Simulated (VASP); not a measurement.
Set up this calculation in VASP 6.6.1, as the native input.

| Property | Result |
| --- | --- |
| Task | electric field gradients |
| Functional | PBE |
| Potentials or basis | VASP PAW PBE potentials, release 64 (Ba_sv, Ti_sv, O) |
| Cutoff | 520 eV |
| k mesh | 8 × 8 × 8 |
| Occupations | fermi-dirac, width 0.05 eV |
| Spin | no spin polarisation |
| Dipole correction | no |
| Further INCAR settings | ALGO = Normal; EDIFF = 1e-08; NBANDS = 28 |

The structure of BaTiO3 lies in POSCAR:

```
BaTiO3
1.0
    3.9841000000      0.0000000000      0.0000000000
    0.0000000000      2.8370500000      2.8742580000
    0.0000000000     -2.8370500000      2.8742580000
Ba Ti O
1 1 3
Direct
    0.0000000000      0.0000000000      0.0000000000
    0.5000000000      0.5079000000      0.5079000000
    0.0000000000      0.4921000000      0.4921000000
    0.5000000000      0.5025100000      0.9937100000
    0.5000000000      0.9937100000      0.5025100000
```

This cell differs from its parent crystal: zz strain of +1 %.

These files were run (other wordings do the same):

INCAR

```
PREC     = Accurate       # precision mode
ENCUT    = 520            # plane-wave cutoff, eV
EDIFF    = 1E-8           # SCF threshold, eV
ISMEAR   = -1             # smearing method
SIGMA    = 0.05           # smearing width, eV
LREAL    = F              # projectors in reciprocal space
LASPH    = T              # aspherical terms in the spheres
NELM     = 60             # most SCF steps
ALGO     = Normal         # electronic algorithm
ISIF     = 2              # what is computed and relaxed
LWAVE    = F              # write WAVECAR
LCHARG   = F              # write CHGCAR
GGA      = PE             # functional
LEFG     = T            
NBANDS   = 28             # bands
```

KPOINTS

```
regular mesh
0
Gamma
  8 8 8
```

Potentials or basis: VASP PAW PBE potentials, release 64 (Ba_sv, Ti_sv, O).

The run is started by

```console
$ cat potpaw_PBE.64/Ba_sv/POTCAR potpaw_PBE.64/Ti_sv/POTCAR potpaw_PBE.64/O/POTCAR > POTCAR
$ mpirun -np 1 vasp_std > vasp.out
```

Results of the run:

```yaml
Pressure: 2.0 GPa
Largest_force: 0.236 eV/Å
Band_gap_on_the_k_mesh: 1.75 eV (least direct gap 1.92 eV)
Largest_electric_field_gradient_by_atom: Ba -7.0; Ti -10.1; O +23.6, +26.5 (each value once) V/Å²
```

Caveat: the cell differs from its parent crystal (zz strain of +1 %); without QUAD_EFG the Cq values of the log hold for a quadrupole moment of 1 mb, not for the nuclei; spin-orbit coupling is left out, which moves the levels of the heavy elements.

It took 2.2 min on 1 thread of Intel(R) Xeon(R) Platinum 8488C (Sapphire Rapids) (shared host), peak memory 0.31 GiB.
